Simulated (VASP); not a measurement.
# ScPtCl4: relaxation of cell and atoms with PBE

Crystal: ScPtCl4.

```
CELL_PARAMETERS angstrom
4.42369 0.00000 0.00000
0.00000 4.42369 0.00000
0.00000 0.00000 6.25604
ATOMIC_POSITIONS crystal
Sc 0.50000 0.50000 0.50000
Pt 0.00000 0.00000 0.00000
Cl 0.50000 0.00000 0.25000
Cl 0.00000 0.50000 0.75000
Cl 0.50000 0.00000 0.75000
Cl 0.00000 0.50000 0.25000
```

- Program: VASP 6.6.1
- Task: relaxation of cell and atoms
- Functional: PBE
- Potentials or basis: VASP PAW PBE potentials, release 64 (Sc_sv, Pt, Cl)
- Cutoff: 600 eV
- k mesh: 4 × 4 × 4
- Occupations: gaussian, width 0.1 eV
- Spin: no spin polarisation
- Dipole correction: no
- Further INCAR settings: ALGO = Normal; EDIFF = 1e-07; IBRION = 2; EDIFFG = -0.04; NSW = 90; ISIF = 3

| Property | Result |
| --- | --- |
| Relaxed volume | 21.36 Å³/atom |
| Relaxed cell | a = 4.470 Å, b = 4.470 Å, c = 6.414 Å, α = 90.00°, β = 90.00°, γ = 90.00° |
| Space group after relaxing (to 0.1 Å) | P4/mmm (No. 123) |
| Energy gained by relaxing | 17.2 meV/atom |
| Ionic steps | 5 |
| Pressure after relaxing | 0.1 GPa |
| Largest force after relaxing | 0.009 eV/Å |
| Band gap on the k mesh | zero (an odd number of electrons rules out a gap without spin polarisation) |

Forces on the atoms (eV/Å):
```
Sc   0.000  0.000  0.000
Pt   0.000  0.000  0.000
Cl   0.000  0.000  0.009
Cl   0.000  0.000 -0.009
Cl   0.000  0.000 -0.009
Cl   0.000  0.000  0.009
```

Stress tensor (GPa, compression positive):
```
0.08 0.00 0.00
0.00 0.08 0.00
0.00 0.00 0.28
```

The path:
| step | energy change (eV) | largest force (eV/Å) | pressure (GPa) | volume (Å³) |
| --- | --- | --- | --- | --- |
| 1 | 0.0000 | 0.4244 | 3.09 | 122.42 |
| 2 | -0.0802 | 0.2733 | -0.66 | 129.52 |
| 3 | -0.0803 | 0.2780 | -0.53 | 129.24 |
| 4 | -0.0959 | 0.1595 | -0.25 | 128.76 |
| 5 | -0.1034 | 0.0091 | 0.15 | 128.16 |

Final structure:
```cif
data_structure
_symmetry_space_group_name_H-M 'P 1'
_symmetry_Int_Tables_number 1
_cell_length_a 4.4702
_cell_length_b 4.4702
_cell_length_c 6.4138
_cell_angle_alpha 90.000
_cell_angle_beta 90.000
_cell_angle_gamma 90.000
_cell_volume 128.16
loop_
_atom_site_label
_atom_site_type_symbol
_atom_site_fract_x
_atom_site_fract_y
_atom_site_fract_z
_atom_site_occupancy
Sc1 Sc 0.50000 0.50000 0.50000 1
Pt1 Pt 0.00000 0.00000 0.00000 1
Cl1 Cl 0.50000 0.00000 0.25865 1
Cl2 Cl 0.00000 0.50000 0.74135 1
Cl3 Cl 0.50000 0.00000 0.74135 1
Cl4 Cl 0.00000 0.50000 0.25865 1
```

Levels at points of the mesh, in eV from the Fermi level:
```tsv
k point	band 21	band 22	band 23	band 24	band 25	band 26	band 27	band 28
(0.00, 0.00, 0.00)	-1.56	-1.34	-0.45	0.16	0.16	0.25	0.78	1.79
(0.50, 0.00, 0.00)	-1.39	-1.10	-0.46	-0.23	0.16	0.69	1.07	1.63
(0.50, 0.50, 0.00)	-1.30	-1.28	-0.44	-0.44	-0.01	0.17	0.85	1.56
(0.00, 0.00, 0.50)	-1.44	-1.33	-0.07	-0.07	0.27	0.71	0.75	2.03
(0.50, 0.00, 0.50)	-1.37	-1.19	-0.76	-0.41	-0.18	0.77	1.47	1.69
(0.50, 0.50, 0.50)	-1.26	-1.11	-0.70	-0.70	0.14	0.88	1.01	1.37
```

It took 5.7 min on 1 thread of Intel(R) Xeon(R) 6975P-C (Granite Rapids) (shared host), peak memory 0.29 GiB.

Caveat: spin-orbit coupling is left out, which moves the levels of the heavy elements; an odd number of electrons without spin polarisation forces a metal; a magnetic or distorted state may lie lower.
